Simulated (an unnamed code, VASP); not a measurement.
Two plane-wave programs on BaCd3Se4

The input INCAR:

```
SYSTEM = BaCd3Se4
PREC = Accurate ; ENCUT = 600
EDIFF = 1E-6 ; ISMEAR = 0
SIGMA = 0.15 ; LREAL = .False.
LASPH = .True. ; NELM = 80
ALGO = Normal ; ISIF = 3
LWAVE = .False. ; LCHARG = .False.
GGA = PE ; IBRION = 2
NSW = 36 ; EDIFFG = -0.08
```

The input KPOINTS:

```
Automatic mesh
0
Gamma
  3 3 3
  0 0 0
```

Contents of POSCAR:

```
BaCd3Se4
1.0
   -3.1237554100      3.1237554100      6.6588539600
    3.1237554100     -3.1237554100      6.6588539600
    3.1237554100      3.1237554100     -6.6588539600
Ba Cd Se
1 3 4
Direct
    0.5000000000      0.5000000000      0.0000000000
    0.8175869400      0.8175869400      0.0000000000
    0.1824130600      0.1824130600      0.0000000000
    0.0000000000      0.0000000000      0.0000000000
    0.6716882900      0.1716882900      0.5000000000
    0.1716882900      0.6716882900      0.5000000000
    0.3283117100      0.8283117100      0.5000000000
    0.8283117100      0.3283117100      0.5000000000
```

Input for the unnamed code:

```yaml
crystal:
  lattice:
    - [-3.12375541, 3.12375541, 6.65885396]
    - [3.12375541, -3.12375541, 6.65885396]
    - [3.12375541, 3.12375541, -6.65885396]
  atoms:
    - { symbol: Ba, position: [0.5, 0.5, 0.0] }
    - { symbol: Cd, position: [0.81758694, 0.81758694, 0.0] }
    - { symbol: Cd, position: [0.18241306, 0.18241306, 0.0] }
    - { symbol: Cd, position: [0.0, 0.0, 0.0] }
    - { symbol: Se, position: [0.67168829, 0.17168829, 0.5] }
    - { symbol: Se, position: [0.17168829, 0.67168829, 0.5] }
    - { symbol: Se, position: [0.32831171, 0.82831171, 0.5] }
    - { symbol: Se, position: [0.82831171, 0.32831171, 0.5] }
basis:
  ecutwfc: 420
kpoints:
  mp_grid: { grid: [3, 3, 3] }
hamiltonian:
  xc: pbe
scf:
  occupations: { method: gaussian, width: 0.15 }
  lower_state_search: "off"
output:
  forces: true
  stress: true
  eigenvalues: true
relax:
  adjacent_minimum: "off"
  f_tol: 0.08
  max_steps: 16
  cell: { stress_tol: 0.8 }
```

Alike in both runs: task relaxation of cell and atoms; functional PBE; k mesh 3 × 3 × 3; occupations gaussian, width 0.15 eV; no spin polarisation.

```csv
,VASP,unnamed code
version,VASP 6.6.1,unnamed code
potentials or method,"VASP PAW PBE potentials, release 64 (Ba_sv, Cd, Se), cutoff 600 eV","scalar-relativistic, plane waves, PAW"
valence electrons in the cell,70,134
```

VASP gave:

```
gap on the k mesh at the Fermi level, each at its own relaxed structure (eV)  : none
relaxed volume (Å³/atom)                                                      : 26.37
relaxed length of the cell vector where the two differ most in proportion (Å) : 8.709
```

Task: What did the unnamed code give for the same quantities?

Result: gap on the k mesh at the Fermi level, each at its own relaxed structure (eV): none; relaxed volume (Å³/atom): 25.17; relaxed length of the cell vector where the two differ most in proportion (Å): 8.507.

A gap of «none» marks a metal or a gap that the smearing closes. VASP's potentials hold 70 valence electrons a cell and the unnamed code's 134, so a difference there can come from the potentials and not from the codes.

The k mesh is coarse, so the values compare programs but aren't converged. Neither program's run includes spin-orbit coupling. Noted on VASP's run: the volume moved by over 15 %.

Cost of the runs:

|  | unnamed code | VASP |
| --- | --- | --- |
| wall time | 48 s | not given |
| run on | 1 thread | 1 core |
| processor | AMD EPYC 9R45 (Zen 5) | Intel Xeon 6975P-C (Granite Rapids) |
| launch command | `dft run input.yaml --threads 1 --pin off --max-ram 2560MiB --backend cpu --events-out ev --progress --plain --runs-dir out` | `mpirun -np 1 vasp_std > vasp.out` |

Each run was timed once on a host shared with other jobs, which can slow it. The unnamed code's time covers its whole relaxation, of 11 steps. The unnamed code was a development build. These times show the scale of the cost.
